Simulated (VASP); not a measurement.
Runs of VASP 6.6.1 on Sr2TeO. The structure is trigonal, space group R-3m (No. 166). The conventional cell has a = 4.138 Å, b = 4.138 Å, c = 21.106 Å, α = 90.00°, β = 90.00°, γ = 120.00°. O (site symmetry -3m) has 6 Sr at 2.76 Å within 3.6 Å. Te (site symmetry -3m) has 6 Sr at 3.21 Å and 6 Te at 4.14 Å and 6 O at 4.25 Å within 4.3 Å. Within 3.7 Å of Sr (site symmetry 3m) lie 3 O at 2.76 Å and 3 Te at 3.21 Å and 3 Sr at 3.64 Å. 

```tsv
level	potentials or basis	k mesh	cutoff (eV)	gap on the mesh (eV)	pressure (GPa)	largest force (eV/Å)
LDA	VASP PAW LDA potentials, release 64 (O, Te, Sr_sv)	4 × 4 × 4	600	0.89	(b)	0.05
PBEsol	VASP PAW PBE potentials, release 64 (O, Te, Sr_sv)	4 × 4 × 4	600	0.95	-1.4	0.08
r2SCAN	VASP PAW PBE potentials, release 64 (O, Te, Sr_sv)	2 × 2 × 2	660	1.32	1.5	0.14
PBE	VASP PAW PBE potentials, release 64 (O, Te, Sr_sv)	6 × 6 × 6	600	(a)	0.8	0.06
```

Alike in all rows: task single point; no spin polarisation; cell as given; smearing gaussian 0.01 eV.

**Question.** Fill in the values left out.

**Answer.** (a) 1.06; (b) -3.4.

Caveats: some runs use coarse meshes; spin-orbit coupling is left out, which moves the levels of the heavy elements; the PAW data sets were made with another functional, which shifts forces and pressure a little (at least some runs).

A k mesh can miss the band edges, and the runs leave out spin-orbit coupling on Sr, Te.

Wall times with 4 atoms in the input: LDA single point, 2.4 min; PBEsol single point, 2.5 min; PBE single point, 3.4 min; r2SCAN single point, 3.7 min. They ran on one MPI rank of Intel Xeon (Emerald Rapids) or Intel Xeon 8481C. Launch command: `mpirun -np 1 vasp_std > vasp.out`. This isn't a like-for-like benchmark. The hosts were shared with other jobs.
